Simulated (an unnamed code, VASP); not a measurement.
## Ta4Rh in VASP and in the unnamed code

```
Ta Rh
1.0
     3.85956   -4.55180    0.00000
     3.85956    4.55180    0.00000
     0.00000    0.00000    2.77307
Ta Rh
4 1
Direct
  0.32208 0.32208 0.00000
  0.25321 0.74679 0.50000
  0.74679 0.25321 0.50000
  0.67792 0.67792 0.00000
  0.00000 0.00000 0.00000
```

Change from the starting cell: species swapped into the OsCl4 type (Cmmm, No. 65).

Alike in both runs: functional PBE; k mesh 6 × 6 × 14; occupations gaussian, width 0.1 eV; no spin polarisation.

The unnamed code relaxed the structure, and its values are those at the end. VASP's run is a single point on that final structure, the one shown.

|  | VASP | unnamed code |
| --- | --- | --- |
| version | VASP 6.6.1 | unnamed code |
| potentials or method | VASP PAW PBE potentials, release 64 (Ta_pv, Rh_pv) | scalar-relativistic, plane waves, PAW |
| plane-wave cutoff (eV) | 520 | 420 |
| valence electrons in the cell | 59 | 69 |

|  | VASP | unnamed code | unnamed code less VASP |
| --- | --- | --- | --- |
| gap on the k mesh at the Fermi level (eV) | none | none | - |
| pressure (GPa) | 0.1 | 0.0 | -0.12 |
| rms of the force components (eV/Å) | 0.008 | 0.001 | -0.0069 |

A gap of «none» marks a metal or a gap that the smearing closes. With one functional, cell and mesh, what is left measures potentials, basis and numerics. VASP's potentials hold 59 valence electrons a cell and the unnamed code's 69, so a difference there can come from the potentials and not from the codes.

Spin-orbit coupling is off throughout.

Run times:

|  | VASP | unnamed code |
| --- | --- | --- |
| wall time | not given | 6.2 min |
| run on | 1 core | 1 thread |
| processor | Intel Xeon 6975P-C (Granite Rapids) | Intel Xeon at 2.5 GHz (Skylake/Cascade Lake) |
| launch command | `mpirun -np 1 vasp_std > vasp.out` | `dft run input.yaml --threads 1 --pin off --max-ram 2560MiB --backend cpu --events-out ev --progress --plain --runs-dir out` |

Each time is that of a single run on a shared host, so it is rough. The unnamed code's time covers its whole relaxation, of 7 steps. The unnamed code was a development build.
